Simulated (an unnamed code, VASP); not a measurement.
# NiO: VASP beside the unnamed code

```
CELL_PARAMETERS angstrom
0.00000 2.21334 2.21334
2.21334 0.00000 2.21334
2.21334 2.21334 0.00000
ATOMIC_POSITIONS crystal
Ni 0.00000 0.00000 0.00000
O 0.25000 0.25000 0.25000
```

Alike in both runs: task single point; functional PBEsol; k mesh 12 × 12 × 12; occupations gaussian, width 0.05 eV; collinear spin.

|  | VASP | unnamed code |
| --- | --- | --- |
| version | VASP 6.6.1 | unnamed code |
| potentials or method | VASP PAW PBE potentials, release 64 (Ni, O) | scalar-relativistic, plane waves, PAW |
| plane-wave cutoff (eV) | 520 | 420 |
| valence electrons in the cell | 16 | 24 |

The unnamed code gave:

```
gap on the k mesh at the Fermi level (eV)                     : none
pressure (GPa)                                                : -3.1
net moment per atom (μB)                                      : 0.88
size of the moment on the site where the two differ most (μB) : 1.34
```

Task: What did VASP give for the same quantities?

Result: gap on the k mesh at the Fermi level (eV): none; pressure (GPa): -3.0; net moment per atom (μB): 0.87; size of the moment on the site where the two differ most (μB): 1.37.

VASP's potentials were made for PBE, not for PBEsol. Site moments also hang on the region over which each program counts them. A gap of «none» marks a metal or a gap that the smearing closes. With one functional, cell and mesh, what is left measures potentials, basis and numerics. VASP's potentials hold 16 valence electrons a cell and the unnamed code's 24, so a difference there can come from the potentials and not from the codes.

Run times:

|  | VASP | unnamed code |
| --- | --- | --- |
| wall time | not given | 3 s |
| run on | 1 core | 4 threads |
| processor | Intel Xeon Platinum 8488C (Sapphire Rapids) | not recorded |
| launch command | `mpirun -np 1 vasp_std > vasp.out` | `dft run input.yaml --threads 4 --pin off --max-ram 4096MiB --backend cpu --events-out ev --progress --plain --runs-dir out` |

Each run was timed once on a shared host, so it is rough. A run may also have computed things that aren't shown. The unnamed code was a development build. These times show the scale of the cost.
